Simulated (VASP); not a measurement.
Wanted: the native input for a VASP 6.6.1 run.

```
Task                   : relaxation of cell and atoms
Functional             : LDA
Potentials or basis    : VASP PAW LDA potentials, release 64 (B, Ir)
Cutoff                 : 500 eV
k mesh                 : 10 × 10 × 10
Occupations            : fermi-dirac, width 0.05 eV
Spin                   : no spin polarisation
Hubbard terms          : Ir d U = 4.0 eV
Dipole correction      : no
Further INCAR settings : ALGO = Normal; EDIFF = 1e-07; IBRION = 2; EDIFFG = -0.01; NSW = 60; ISIF = 3
```

The structure of BIr lies in POSCAR:

```
BIr
1.0
    2.7359300000      0.0000000000      0.0000000000
    0.0000000000      2.7359300000      0.0000000000
    0.0000000000      0.0000000000      2.7359300000
B Ir
1 1
Direct
    0.5000000000      0.5000000000      0.5000000000
    0.0000000000      0.0000000000      0.0000000000
```

These files were run (other wordings do the same):

INCAR

```
  ALGO = Normal
  EDIFF = 1E-7
  EDIFFG = -0.01
  ENCUT = 500
  GGA = CA
  GGA_COMPAT = False
  IBRION = 2
  ISIF = 3
  ISMEAR = -1
  LASPH = True
  LCHARG = False
  LDAU = True
  LDAUJ = 0 0
  LDAUL = -1 2
  LDAUPRINT = 1
  LDAUTYPE = 2
  LDAUU = 0 4
  LMAXMIX = 4
  LREAL = False
  LWAVE = False
  NELM = 200
  NELMIN = 4
  NSW = 60
  PREC = Accurate
  SIGMA = 0.05
```

KPOINTS

```
k-points
0
Gamma
  10 10 10
```

Potentials or basis: VASP PAW LDA potentials, release 64 (B, Ir).

The run is started by

```console
$ cat potpaw_LDA.64/B/POTCAR potpaw_LDA.64/Ir/POTCAR > POTCAR
$ mpirun -np 1 vasp_std > vasp.out
```

It gave:

```
Relaxed volume                        : 9.48 Å³/atom
Relaxed cell                          : a = 2.666 Å, b = 2.666 Å, c = 2.666 Å, α = 90.00°, β = 90.00°, γ = 90.00°
Space group after relaxing (to 0.1 Å) : Pm-3m (No. 221)
Energy gained by relaxing             : 65.0 meV/atom
Ionic steps                           : 7
Pressure after relaxing               : 0.0 GPa
Band gap on the k mesh                : zero (bands 6 and 7 overlap by 0.87 eV)
```

Caveat: spin-orbit coupling is left out, which moves the levels of the heavy elements; U without spin polarisation on a metal has little footing; the U is typed as a test and isn't derived for this compound.

Wall time 72 s on 1 thread of Intel Xeon 8259CL (shared host), peak memory 0.14 GiB.
